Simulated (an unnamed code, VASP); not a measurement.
**Two plane-wave programs on Ru**

File INCAR:

```
SYSTEM = Ru
PREC = Accurate
ENCUT = 520
EDIFF = 1E-7
ISMEAR = 0
SIGMA = 0.15
LREAL = .False.
LASPH = .True.
NELM = 100
ALGO = Fast
ISIF = 2
LWAVE = .False.
LCHARG = .False.
GGA = PS
NBANDS = 21
```

The input KPOINTS:

```
Automatic mesh
0
Gamma
  24 24 12
  0 0 0
```

The input POSCAR:

```
Ru
1.0
    2.7057993342      0.0000000000      0.0000000000
   -1.3528996671      2.3432909610      0.0000000000
    0.0000000000      0.0000000000      3.8537100000
Ru
2
Direct
    0.3333333333      0.6666666667      0.2500000000
    0.6666666667      0.3333333333      0.7500000000
```

Input for the unnamed code:

```yaml
crystal:
  lattice:
    - [2.7057993342, 0.0, 0.0]
    - [-1.3528996671, 2.343290961, 0.0]
    - [0.0, 0.0, 3.85371]
  atoms:
    - { symbol: Ru, position: [0.3333333333, 0.6666666667, 0.25] }
    - { symbol: Ru, position: [0.6666666667, 0.3333333333, 0.75] }
basis:
  ecutwfc: 420
kpoints:
  mp_grid: { grid: [24, 24, 12] }
hamiltonian:
  xc: pbesol
scf:
  occupations: { method: gaussian, width: 0.15 }
output:
  forces: true
  stress: true
  eigenvalues: true
```

Change from the starting cell: strain -0.1000 x Voigt [0, 0, 1, 0, 0, 0], atoms carried along.

Alike in both runs: task single point; functional PBEsol; k mesh 24 × 24 × 12; occupations gaussian, width 0.15 eV; no spin polarisation.

|  | VASP | unnamed code |
| --- | --- | --- |
| version | VASP 6.6.1 | unnamed code |
| potentials or method | VASP PAW PBE potentials, release 64 (Ru_pv) | scalar-relativistic, plane waves, PAW |
| plane-wave cutoff (eV) | 520 | 420 |
| valence electrons in the cell | 28 | 32 |

The unnamed code gave:

```
gap on the k mesh at the Fermi level (eV)                     : none
pressure (GPa)                                                : 43.7
traceless stress, the component that is largest in VASP (GPa) : 41.53
```

**Question.** What did VASP give for the same quantities?

**Answer.** gap on the k mesh at the Fermi level (eV): none; pressure (GPa): 44.0; traceless stress, the component that is largest in VASP (GPa): 41.70.

VASP's potentials were made for PBE, not for PBEsol. A gap of «none» marks a metal or a gap that the smearing closes. Both programs put the cell under a high pressure, so it lies far from rest at this level. VASP's potentials hold 28 valence electrons a cell and the unnamed code's 32, so a difference there can come from the potentials and not from the codes.

How long it took:

- unnamed code: 18 s of wall time on 1 thread of an Intel Xeon at 2.5 GHz (Skylake/Cascade Lake), started by `dft run input.yaml --threads 1 --pin off --max-ram 2560MiB --backend cpu --events-out ev --progress --plain --runs-dir out`.

Each time is that of a single run on a host shared with other jobs, which can slow it. A time includes anything else that the run computed. The unnamed code was a development build.
